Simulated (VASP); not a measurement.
A run of VASP 6.6.1 is set up as follows.

File INCAR:

```
ALGO = Normal
DIPOL = 0.5 0.5 0.254
EDIFF = 1E-6
ENCUT = 520
GGA = PE
GGA_COMPAT = F
IDIPOL = 3
ISIF = 2
ISMEAR = 0
IVDW = 12
LASPH = T
LCHARG = F
LDIPOL = T
LREAL = F
LWAVE = F
NBANDS = 18
NELM = 120
NELMDL = -8
PREC = Accurate
SIGMA = 0.1
```

KPOINTS

```
k-points
0
Gamma
  9 9 1
```

POSCAR

```
PdSO
1.0
    3.8963888133      0.0000000000      0.0000000000
   -1.9481944066      3.3743716953      0.0000000000
    0.0000000000      0.0000000000     20.7454361979
Pd O S
1 1 1
Direct
    0.0000000000      0.0000000000      0.2487209951
    0.3333333333      0.6666666667      0.2951356646
    0.3333333333      0.6666666667      0.2169151787
```

Potentials or basis: VASP PAW PBE potentials, release 64 (Pd, O, S).

Command:

```console
$ cat potpaw_PBE.64/Pd/POTCAR potpaw_PBE.64/O/POTCAR potpaw_PBE.64/S/POTCAR > POTCAR
$ mpirun -np 1 vasp_std > vasp.out
```

Question: What does it give for the largest force?

Answer: 0.075 eV/Å.

Question: Estimate the dispersion energy per atom.

Answer: -0.145 eV.

Question: Estimate the band gap on the k mesh.

Answer: Zero (bands 11 and 12 overlap by 0.21 eV).

Forces in eV/Å, atoms in the order of the input:
```
Pd   0.000  0.000  0.061
O    0.000  0.000 -0.075
S    0.000  0.000  0.014
```

Timing: the PBE+D3(BJ) single point behind this (3 atoms in its input) needed 2.2 min of wall time on one MPI rank of Intel Xeon 8481C. The host was shared with other jobs.
